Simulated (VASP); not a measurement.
Wanted: the native input for a VASP 6.6.1 run.

- Task: single point
- Functional: HSE06
- Potentials or basis: VASP PAW PBE potentials, release 64 (Al, Cu)
- Cutoff: 520 eV
- k mesh: 6 × 6 × 6
- Occupations: gaussian, width 0.1 eV
- Spin: no spin polarisation
- Dipole correction: no
- Grid for exact exchange (PRECFOCK): Normal
- Further INCAR settings: ALGO = Normal; EDIFF = 1e-06; NBANDS = 18
- Share of exact exchange: 0.25
- Screening parameter: 0.2079 1/Å

The system is Al3Cu.

```
Al Cu
1.0
     3.92889    0.00000    0.00000
     0.00000    3.92889    0.00000
     0.00000    0.00000    3.92889
Al Cu
3 1
Direct
  0.00000 0.50000 0.50000
  0.50000 0.00000 0.50000
  0.50000 0.50000 0.00000
  0.00000 0.00000 0.00000
```

These files were run (other wordings do the same):

POSCAR

```
Al3Cu
1.0
    3.9288933417      0.0000000000      0.0000000000
    0.0000000000      3.9288933417      0.0000000000
    0.0000000000      0.0000000000      3.9288933417
Al Cu
3 1
Direct
    0.0000000000      0.5000000000      0.5000000000
    0.5000000000      0.0000000000      0.5000000000
    0.5000000000      0.5000000000      0.0000000000
    0.0000000000      0.0000000000      0.0000000000
```

INCAR.step1

```
PREC     = Accurate       # precision mode
ENCUT    = 520            # plane-wave cutoff, eV
EDIFF    = 1E-5           # SCF threshold, eV
ISMEAR   = 0              # smearing method
SIGMA    = 0.1            # smearing width, eV
LREAL    = F              # projectors in reciprocal space
LASPH    = T              # aspherical terms in the spheres
NELM     = 60             # most SCF steps
ALGO     = Normal         # electronic algorithm
ISIF     = 2              # what is computed and relaxed
LWAVE    = T              # write WAVECAR
LCHARG   = F              # write CHGCAR
NBANDS   = 18             # bands
GGA      = PE             # functional
KPAR     = 4
```

INCAR.step2

```
PREC     = Accurate       # precision mode
ENCUT    = 520            # plane-wave cutoff, eV
EDIFF    = 1E-6           # SCF threshold, eV
ISMEAR   = 0              # smearing method
SIGMA    = 0.1            # smearing width, eV
LREAL    = F              # projectors in reciprocal space
LASPH    = T              # aspherical terms in the spheres
NELM     = 60             # most SCF steps
ALGO     = Normal         # electronic algorithm
ISIF     = 2              # what is computed and relaxed
LWAVE    = F              # write WAVECAR
LCHARG   = F              # write CHGCAR
GGA      = PE             # functional
LHFCALC  = T              # exact exchange
HFSCREEN = 0.2079         # screening, 1/A
PRECFOCK = Normal       
NBANDS   = 18             # bands
ISTART   = 1            
KPAR     = 4
```

KPOINTS

```
regular mesh
0
Gamma
  6 6 6
```

Potentials or basis: VASP PAW PBE potentials, release 64 (Al, Cu).

The run is started by

```bash
$ cat potpaw_PBE.64/Al/POTCAR potpaw_PBE.64/Cu/POTCAR > POTCAR
$ cp INCAR.step1 INCAR
$ mpirun -np 4 vasp_std > vasp.out
$ cp INCAR.step2 INCAR
$ mpirun -np 4 vasp_std > vasp.out
```

Results of the run:

```yaml
Pressure: -0.4 GPa
Band_gap_on_the_k_mesh: zero (bands 10 and 11 overlap by 5.25 eV)
```

Caveat: the PAW data sets were made with another functional, which shifts forces and pressure a little.

It took 43 min on 4 MPI ranks on AMD EPYC 7R43 64-Core Processor (Zen 3) (shared host), peak memory 0.26 GiB a rank.
